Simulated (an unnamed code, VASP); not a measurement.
**One calculation of ZrSe2, two programs**

```
Zr Se
1.0
     3.66431    0.00000    0.00000
    -1.83216    3.17339    0.00000
     0.00000    0.00000   24.27178
Zr Se
1 2
Direct
  0.00000 0.00000 0.25515
  0.33333 0.66667 0.32490
  0.33333 0.66667 0.18540
```

Alike in both runs: task single point; functional PBE; dispersion D3(BJ); k mesh 9 × 9 × 1; occupations gaussian, width 0.05 eV; no spin polarisation.

|  | VASP | unnamed code |
| --- | --- | --- |
| version | VASP 6.6.1 | unnamed code |
| potentials or method | VASP PAW PBE potentials, release 64 (Zr_sv, Se) | scalar-relativistic, plane waves, PAW |
| plane-wave cutoff (eV) | 400 | 420 |
| valence electrons in the cell | 24 | 44 |

The unnamed code gave:

| Property | Result |
| --- | --- |
| gap on the k mesh at the Fermi level (eV) | 0.82 |
| least direct gap on the mesh (eV) | 1.14 |
| rms of the force components (eV/Å) | 0.001 |

Question: What did VASP give for the same quantities?

Answer: gap on the k mesh at the Fermi level (eV): 0.81; least direct gap on the mesh (eV): 1.14; rms of the force components (eV/Å): 0.009.

Atom by atom the forces differ by 0.010 eV/Å (rms over components). VASP's potentials hold 24 valence electrons a cell and the unnamed code's 44, so a difference there can come from the potentials and not from the codes.

Cost of the runs:

|  | VASP | unnamed code |
| --- | --- | --- |
| wall time | not given | 11 s |
| run on | 1 core | 2 threads |
| processor | AMD EPYC 7R13 (Zen 3) | Arm Neoverse N1 |
| launch command | `mpirun -np 1 vasp_std > vasp.out` | `dft run input.yaml --threads 2 --pin off --max-ram 6144MiB --backend cpu --events-out ev --progress --plain --runs-dir out` |

Each time is that of a single run on a host shared with other jobs, which can slow it. A run may also have computed things that aren't shown. The unnamed code was a development build.
